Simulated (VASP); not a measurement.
Write the native input for VASP 6.6.1 that does the following.

```yaml
Task: relaxation of the atoms
Functional: PBE
Potentials_or_basis: VASP PAW PBE potentials, release 64 (Sr_sv, Ti_sv, O)
Cutoff: 520 eV
k_mesh: 5 × 5 × 5, shifted
Occupations: fermi-dirac, width 0.083 eV
Spin: collinear spin, zero start
Starting_moments: "[0.0, 0.0, 0.0, 0.0, 0.0] μB"
Hubbard_terms: Ti d U = 4.19 eV
Dipole_correction: no
Further_INCAR_settings: ALGO = Normal; EDIFF = 1e-06; IBRION = 2; EDIFFG = -0.01; NSW = 60
```

The structure of SrTiO3 lies in POSCAR:

```
SrTiO3
1.0
    3.9578010000     -0.0632810000      0.0935220000
   -0.0632810000      3.9624200000     -0.0619240000
    0.0935220000     -0.0619240000      3.9693280000
Sr Ti O
1 1 3
Direct
    0.0069660000      0.9885060000      0.9879490000
    0.4842240000      0.4575940000      0.4569880000
    0.9900800000      0.5447070000      0.5140910000
    0.4243770000      0.9802080000      0.5326750000
    0.4864080000      0.5119240000      0.0145950000
```

These files were run (other wordings do the same):

INCAR

```
SYSTEM = SrTiO3
  ALGO = Normal
  EDIFF = 1E-6
  EDIFFG = -0.01
  ENCUT = 520
  GGA = PE
  IBRION = 2
  ISIF = 2
  ISMEAR = -1
  ISPIN = 2
  KPAR = 4
  LASPH = .True.
  LCHARG = .False.
  LDAU = .True.
  LDAUJ = 0 0 0
  LDAUL = -1 2 -1
  LDAUPRINT = 1
  LDAUTYPE = 2
  LDAUU = 0 4.19 0
  LMAXMIX = 4
  LORBIT = 11
  LREAL = .False.
  LWAVE = .False.
  MAGMOM = 0 0 0 0 0
  NELM = 150
  NSW = 60
  PREC = Accurate
  SIGMA = 0.083
```

KPOINTS

```
Automatic mesh
0
Gamma
  5 5 5
  0.5 0 0
```

Potentials or basis: VASP PAW PBE potentials, release 64 (Sr_sv, Ti_sv, O).

Command:

```sh
$ cat potpaw_PBE.64/Sr_sv/POTCAR potpaw_PBE.64/Ti_sv/POTCAR potpaw_PBE.64/O/POTCAR > POTCAR
$ mpirun -np 4 vasp_std > vasp.out
```

It gave:

```json
{"Energy gained by relaxing": "148.5 meV/atom", "Ionic steps": "24", "Pressure after relaxing": "1.1 GPa", "Largest force after relaxing": "0.009 eV/Å", "Band gap on the k mesh": "2.28 eV (least direct gap 2.64 eV)", "Net moment": "0.00 μB per cell", "Valence electrons inside the program's atomic spheres": "Sr 7.98; Ti 10.09; O 5.05"}
```

Caveat: a shifted mesh leaves out Γ, where band edges can lie.

It took 6.2 min on 4 MPI ranks on Intel(R) Xeon(R) 6975P-C (Granite Rapids), on a shared host, peak memory 0.3 GiB a rank.
